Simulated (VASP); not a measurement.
# Si (Fm-3m) in VASP: relaxation of cell and atoms with LDA

Aim: the relaxation of cell and atoms of Si with LDA.

All numbers are computed with VASP 6.6.1; they aren't measurements. Logs are shortened: lines on timing, memory, paths and dates and some standing lists are left out, and cuts for length are marked.

### 1 The cell of the first run

The structure is cubic, space group Fm-3m (No. 225). The conventional cell has a = 3.950 Å, b = 3.950 Å, c = 3.950 Å, α = 90.00°, β = 90.00°, γ = 90.00°. Within 3.7 Å of Si (site symmetry m-3m) lie 12 Si at 2.79 Å.

This isn't the form of Si at room conditions, which is diamond.

### 2 Relaxation of cell and atoms, LDA

INCAR

```
SYSTEM = Si
PREC = Accurate
ENCUT = 500
EDIFF = 1E-7
ISMEAR = -1
SIGMA = 0.05
LREAL = .False.
LASPH = .True.
NELM = 120
ALGO = Normal
ISIF = 3
LWAVE = .False.
LCHARG = .False.
IBRION = 2
NSW = 80
EDIFFG = -0.03
GGA_COMPAT = .False.
NELMIN = 4
```

KPOINTS

```
regular mesh
0
Gamma
  11 11 11
  0 0 0
```

POSCAR

```
Si
1.0
    0.0000000000      1.9750000000      1.9750000000
    1.9750000000      0.0000000000      1.9750000000
    1.9750000000      1.9750000000      0.0000000000
Si
1
Direct
    0.0000000000      0.0000000000      0.0000000000
```

Potentials or basis: VASP PAW LDA potentials, release 64 (Si).

The run is started by

```console
$ cat potpaw_LDA.64/Si/POTCAR > POTCAR
$ mpirun -np 1 vasp_std > vasp.out
```

OUTCAR:

```text
SYSTEM = Si
   PREC = Accurate
   ENCUT = 500
   EDIFF = 1E-7
   ISMEAR = -1
   LREAL = .False.
   LASPH = .True.
   NELM = 120
   ISIF = 3
   IBRION = 2
   NSW = 80
   EDIFFG = -0.03
   NELMIN = 4

 ion  position               nearest neighbor table
   1  0.000  0.000  0.000-

  LATTYP: Found a face centered cubic cell.
 ALAT       =     3.9500000000

  Lattice vectors:

 A1 = (   0.0000000000,   1.9750000000,   1.9750000000)
 A2 = (   1.9750000000,   0.0000000000,   1.9750000000)
 A3 = (   1.9750000000,   1.9750000000,   0.0000000000)

Analysis of symmetry for initial positions (statically):
=====================================================================
 Subroutine PRICEL returns:
 Original cell was already a primitive cell.

 Routine SETGRP: Setting up the symmetry group for a
 face centered cubic supercell.

 Subroutine GETGRP returns: Found 48 space group operations
 (whereof 48 operations were pure point group operations)
 out of a pool of 48 trial point group operations.

The static configuration has the point symmetry O_h .

Analysis of symmetry for dynamics (positions and initial velocities):
=====================================================================
 Subroutine PRICEL returns:
 Original cell was already a primitive cell.

 Routine SETGRP: Setting up the symmetry group for a
 face centered cubic supercell.

 Subroutine GETGRP returns: Found 48 space group operations
 (whereof 48 operations were pure point group operations)
 out of a pool of 48 trial point group operations.

The dynamic configuration has the point symmetry O_h .

 Subroutine INISYM returns: Found 48 space group operations
 (whereof 48 operations are pure point group operations),
 and found     1 'primitive' translations

----------------------------------------------------------------------------------------

                                     Primitive cell

  volume of cell :      15.4075

  direct lattice vectors                    reciprocal lattice vectors
     0.000000000  1.975000000  1.975000000    -0.253164557  0.253164557  0.253164557
     1.975000000  0.000000000  1.975000000     0.253164557 -0.253164557  0.253164557
     1.975000000  1.975000000  0.000000000     0.253164557  0.253164557 -0.253164557

  length of vectors
     2.793071786  2.793071786  2.793071786     0.438493875  0.438493875  0.438493875

  position of ions in fractional coordinates (direct lattice)
     0.000000000  0.000000000  0.000000000

  ion indices of the primitive-cell ions
   primitive index   ion index
                 1           1

----------------------------------------------------------------------------------------

 KPOINTS: regular mesh

Automatic generation of k-mesh.
 Grid dimensions read from file:
 generate k-points for:   11   11   11

 Generating k-lattice:

  Cartesian coordinates                     Fractional coordinates (reciprocal lattice)
    -0.023014960  0.023014960  0.023014960     0.090909091  0.000000000  0.000000000
     0.023014960 -0.023014960  0.023014960     0.000000000  0.090909091  0.000000000
     0.023014960  0.023014960 -0.023014960     0.000000000  0.000000000  0.090909091

  Length of vectors
     0.039863080  0.039863080  0.039863080

  Shift w.r.t. Gamma in fractional coordinates (k-lattice)
     0.000000000  0.000000000  0.000000000

 Subroutine IBZKPT returns following result:
 ===========================================

 Found     56 irreducible k-points:

 Following reciprocal coordinates:
            Coordinates               Weight
  0.000000  0.000000  0.000000      1.000000
  0.090909  0.000000  0.000000      8.000000
  0.181818  0.000000  0.000000      8.000000
  0.272727  0.000000  0.000000      8.000000
  0.363636  0.000000  0.000000      8.000000
  0.454545  0.000000  0.000000      8.000000
[... 16 lines left out ...]
 -0.272727  0.181818  0.000000     24.000000
 -0.181818  0.181818  0.000000     12.000000
 [... further k-points ...]
   k-points           NKPTS =     56   k-points in BZ     NKDIM =     56   number of bands    NBANDS=      6
   number of dos      NEDOS =    301   number of ions     NIONS =      1
   total plane-waves  NPLWV =   8000
   dimension x,y,z NGX =    20 NGY =   20 NGZ =   20
   dimension x,y,z NGXF=    40 NGYF=   40 NGZF=   40
   ions per type =               1
   NGX,Y,Z   is equivalent  to a cutoff of  11.90, 11.90, 11.90 a.u.
   NGXF,Y,Z  is equivalent  to a cutoff of  23.81, 23.81, 23.81 a.u.
 SYSTEM =  Si
   PREC   = accura    normal or accurate (medium, high low for compatibility)
   ISTART =      0    job   : 0-new  1-cont  2-samecut
   ICHARG =      2    charge: 1-file 2-atom 10-const
   ISPIN  =      1    spin polarized calculation?
   LNONCOLLINEAR =      F non collinear calculations
   LSORBIT =      F    spin-orbit coupling
   LASPH  =      T    aspherical Exc in radial PAW
   ENCUT  =  500.0 eV  36.75 Ry    6.06 a.u.   5.09  5.09  5.09*2*pi/ulx,y,z
   NELM   =    120;   NELMIN=  4; NELMDL= -5     # of ELM steps
   EDIFF  = 0.1E-06   stopping-criterion for ELM
   LREAL  =      F    real-space projection
   EDIFFG = -.3E-01   stopping-criterion for IOM
   NSW    =     80    number of steps for IOM
   IBRION =      2    ionic relax: 0-MD 1-quasi-New 2-CG
   NFREE  =      1    steps in history (QN), initial steepest desc. (CG)
   ISIF   =      3    stress and relaxation
   ISYM   =      2    0-nonsym 1-usesym 2-fastsym
   POTIM  = 0.5000    time-step for ionic-motion
   TEBEG  =    0.0;   TEEND  =   0.0 temperature during run
   PSTRESS=    0.0 pullay stress
   NELECT =       4.0000    total number of electrons
   NUPDOWN=      -1.0000    fix difference up-down
   EMIN   =  10.00;   EMAX   =-10.00  energy-range for DOS
   EFERMI =   0.00;   METHOD = LEGACY
   ISMEAR =    -1;   SIGMA  =   0.05  broadening in eV -4-tet -1-fermi 0-gaus
   EFERMI_NEDOS =   21; number of points for ismear=-14 and -15
   IALGO  =     38    algorithm
   IMIX   =      4    mixing-type and parameters
     AMIX     =   0.40;   BMIX     =  1.00
     AMIX_MAG =   1.60;   BMIX_MAG =  1.00
  volume/ion in A,a.u.               =      15.41       103.97
  Fermi-wavevector in a.u.,A,eV,Ry     =   1.044362  1.973558 14.839766  1.090692
  Thomas-Fermi vector in A             =   2.179111
   LORBIT       =      0    0 simple, 1 ext, 2 COOP (PROOUT), +10 PAW based schemes
   GGA     = CA    functional components
   LHFCALC =     F    Hartree Fock is set to
   AEXX    =    0.0000 exact exchange contribution
   IVDW    =     0    specifies the selected vdW correction
   LEPSILON=     F    determine dielectric tensor
   LRPA    =     F    only Hartree local field effects (RPA)
 conjugate gradient relaxation of ions
 non-spin polarized calculation
  energy-cutoff  :      500.00
  volume of cell :       15.41
 maximum number of plane-waves:       403
   NGX = 11   NGY = 11   NGZ = 11

--------------------------------------- Ionic step        1  -------------------------------------------

 number of electron       3.9999999 magnetization

 Free energy of the ion-electron system (eV)
  ---------------------------------------------------
  ext. energy  EPLUGINS =         0.00000000
  ---------------------------------------------------
  free energy    TOTEN  =        -5.48477698 eV

  energy without entropy =       -5.48117163  energy(sigma->0) =       -5.48297431

 E-fermi :   9.0998     XC(G=0): -11.0133

 val. band max:        8.9838797927   @ k =  -0.4545   0.3636   0.1818
 cond. band min:       9.1277683906   @ k =  -0.2727   0.4545   0.1818
 fundamental gap:      0.1438885979
 Fermi energy:         9.0998465348

 k-point     1 :       0.0000    0.0000    0.0000
  band No.  band energies     occupation
      1      -4.5167      2.00000
      2      19.5455      0.00000
      3      19.5455      0.00000
      4      19.5455      0.00000
      5      20.9916      0.00000
      6      20.9916      0.00000

 k-point     2 :       0.0909    0.0000    0.0000
  band No.  band energies     occupation
      1      -4.2870      2.00000
      2      16.8723      0.00000
      3      18.8348      0.00000
      4      18.8348      0.00000
      5      21.8798      0.00000
      6      21.9535      0.00000

 k-point     3 :       0.1818    0.0000    0.0000
  band No.  band energies     occupation
      1      -3.5997      2.00000
      2      13.2240      0.00000
      3      18.0049      0.00000
      4      18.0049      0.00000
      5      21.9316      0.00000
      6      22.8706      0.00000

 k-point     4 :       0.2727    0.0000    0.0000
  band No.  band energies     occupation
      1      -2.4604      2.00000
      2       9.7066      0.00001
      3      17.4728      0.00000
      4      17.4728      0.00000
      5      21.7839      0.00000
      6      21.9620      0.00000
[... 228 lines left out ...]
 VOLUME and BASIS-vectors are now :
 -----------------------------------------------------------------------------
  energy-cutoff  :      500.00
  volume of cell :       13.91
      direct lattice vectors                 reciprocal lattice vectors
     0.000000000  1.908633393  1.908633393    -0.261967543  0.261967543  0.261967543
     1.908633393 -0.000000000  1.908633393     0.261967543 -0.261967543  0.261967543
     1.908633393  1.908633393  0.000000000     0.261967543  0.261967543 -0.261967543

 POSITION                                       TOTAL-FORCE (eV/Angst)
 -----------------------------------------------------------------------------------
      3.81727      1.90863      1.90863        -0.000000     -0.000000      0.000000
 -----------------------------------------------------------------------------------
    total drift:                                0.000000      0.000000      0.000000

  FREE ENERGIE OF THE ION-ELECTRON SYSTEM (eV)
  ---------------------------------------------------
  free  energy   TOTEN  =        -5.5208810814 eV

  energy  without entropy=       -5.5168164517  energy(sigma->0) =       -5.51884877

--------------------------------------- Ionic step        3  -------------------------------------------

 number of electron       4.0000000 magnetization

 Free energy of the ion-electron system (eV)
  ---------------------------------------------------
  ext. energy  EPLUGINS =         0.00000000
  ---------------------------------------------------
  free energy    TOTEN  =        -5.52095367 eV

  energy without entropy =       -5.51692273  energy(sigma->0) =       -5.51893820

 E-fermi :  10.5140     XC(G=0): -11.4093

 val. band max:       10.4498801025   @ k =  -0.3636   0.3636   0.1818
 cond. band min:      10.5348932367   @ k =  -0.4545   0.3636   0.1818
 fundamental gap:      0.0850131343
 Fermi energy:        10.5139933716

 k-point     1 :       0.0000    0.0000    0.0000
  band No.  band energies     occupation
      1      -4.1177      2.00000
      2      22.0064      0.00000
      3      22.0064      0.00000
      4      22.0064      0.00000
      5      22.6583      0.00000
      6      22.6583      0.00000

 k-point     2 :       0.0909    0.0000    0.0000
  band No.  band energies     occupation
      1      -3.8719      2.00000
      2      18.7352      0.00000
      3      20.9783      0.00000
      4      20.9783      0.00000
      5      23.9713      0.00000
      6      23.9715      0.00000

 k-point     3 :       0.1818    0.0000    0.0000
  band No.  band energies     occupation
      1      -3.1363      2.00000
      2      14.7906      0.00000
      3      20.0580      0.00000
      4      20.0580      0.00000
      5      24.0907      0.00000
      6      24.9763      0.00000

 k-point     4 :       0.2727    0.0000    0.0000
  band No.  band energies     occupation
      1      -1.9168      2.00000
      2      11.0275      0.00007
      3      19.5144      0.00000
      4      19.5144      0.00000
      5      23.8655      0.00000
      6      23.8655      0.00000
[... 193 lines left out ...]
 VOLUME and BASIS-vectors are now :
 -----------------------------------------------------------------------------
  energy-cutoff  :      500.00
  volume of cell :       13.96
      direct lattice vectors                 reciprocal lattice vectors
     0.000000000  1.911228417  1.911228417    -0.261611849  0.261611849  0.261611849
     1.911228417 -0.000000000  1.911228417     0.261611849 -0.261611849  0.261611849
     1.911228417  1.911228417  0.000000000     0.261611849  0.261611849 -0.261611849

 POSITION                                       TOTAL-FORCE (eV/Angst)
 -----------------------------------------------------------------------------------
      0.00000      0.00000      0.00000         0.000000      0.000000      0.000000
 -----------------------------------------------------------------------------------
    total drift:                               -0.000000     -0.000000     -0.000000

  FREE ENERGIE OF THE ION-ELECTRON SYSTEM (eV)
  ---------------------------------------------------
  free  energy   TOTEN  =        -5.5209536654 eV

  energy  without entropy=       -5.5169227299  energy(sigma->0) =       -5.51893820

 reached required accuracy - stopping structural energy minimisation
```

It took 8.7 s on 1 thread of AMD EPYC 7R43 (Zen 3), shared host; peak memory 0.08 GiB.

Results:

```
Free energy                           : -5.5210 eV
Relaxed volume                        : 13.96 Å³/atom
Relaxed cell                          : a = 2.703 Å, b = 2.703 Å, c = 2.703 Å, α = 60.00°, β = 60.00°, γ = 60.00°
Space group after relaxing (to 0.1 Å) : Fm-3m (No. 225)
Energy gained by relaxing             : 36.2 meV/atom
Ionic steps                           : 3
Pressure after relaxing               : 0.0 GPa
Band gap on the k mesh                : zero (bands 2 and 3 overlap by 14.41 eV)
```

The path:
| step | energy change (eV) | largest force (eV/Å) | pressure (GPa) | volume (Å³) |
| --- | --- | --- | --- | --- |
| 1 | 0.0000 | 0.0000 | -7.24 | 15.41 |
| 2 | -0.0361 | 0.0000 | 0.40 | 13.91 |
| 3 | -0.0362 | 0.0000 | 0.01 | 13.96 |

Final structure:
```xyz
1
Lattice="0.0000 1.9112 1.9112 1.9112 0.0000 1.9112 1.9112 1.9112 0.0000" Properties=species:S:1:pos:R:3 pbc="T T T"
Si    0.0000    0.0000    0.0000
```

Levels at points of the mesh, in eV from the Fermi level:
```csv
k point,band 1,band 2,band 3,band 4,band 5
"(0.00, 0.00, 0.00)",-14.63,11.49,11.49,11.49,12.14
```

The gap in the log of VASP goes by the Fermi energy; the results here count the filled bands.